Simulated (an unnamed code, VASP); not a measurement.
EuO in VASP and in the unnamed code

```
Eu O
1.0
     0.00000    2.54705    2.54705
     2.54705    0.00000    2.54705
     2.54705    2.54705    0.00000
Eu O
1 1
Direct
  0.00000 0.00000 0.00000
  0.50000 0.50000 0.50000
```

Alike in both runs: task single point; functional PBE; k mesh 12 × 12 × 12; occupations gaussian, width 0.05 eV; collinear spin.

|  | VASP | unnamed code |
| --- | --- | --- |
| version | VASP 6.6.1 | unnamed code |
| potentials or method | VASP PAW PBE potentials, release 64 (Eu, O) | scalar-relativistic, plane waves, PAW |
| plane-wave cutoff (eV) | 600 | 420 |
| valence electrons in the cell | 23 | 23 |

|  | VASP | unnamed code | unnamed code less VASP |
| --- | --- | --- | --- |
| gap on the k mesh at the Fermi level (eV) | none | none | - |
| pressure (GPa) | -2.1 | -1.8 | +0.32 |
| net moment per atom (μB) | 3.48 | 3.48 | +0.001 |
| size of the moment on the site where the two differ most (μB) | 0.10 | 0.08 | -0.018 |

Site moments also hang on the region over which each program counts them. A gap of «none» marks a metal or a gap that the smearing closes. The unnamed code's warnings: given moment on shells.

Spin-orbit coupling is off throughout.

Cost of the runs:

- unnamed code: 41 s of wall time on 2 threads of an Intel Xeon at 2.5 GHz (Skylake/Cascade Lake), started by `dft run input.yaml --threads 2 --pin off --max-ram 5120MiB --backend cpu --events-out ev --progress --plain --runs-dir out`.

Each time is that of a single run on a host shared with other jobs, which can slow it. A run may also have computed things that aren't shown. The unnamed code was a development build. These times show the scale of the cost.
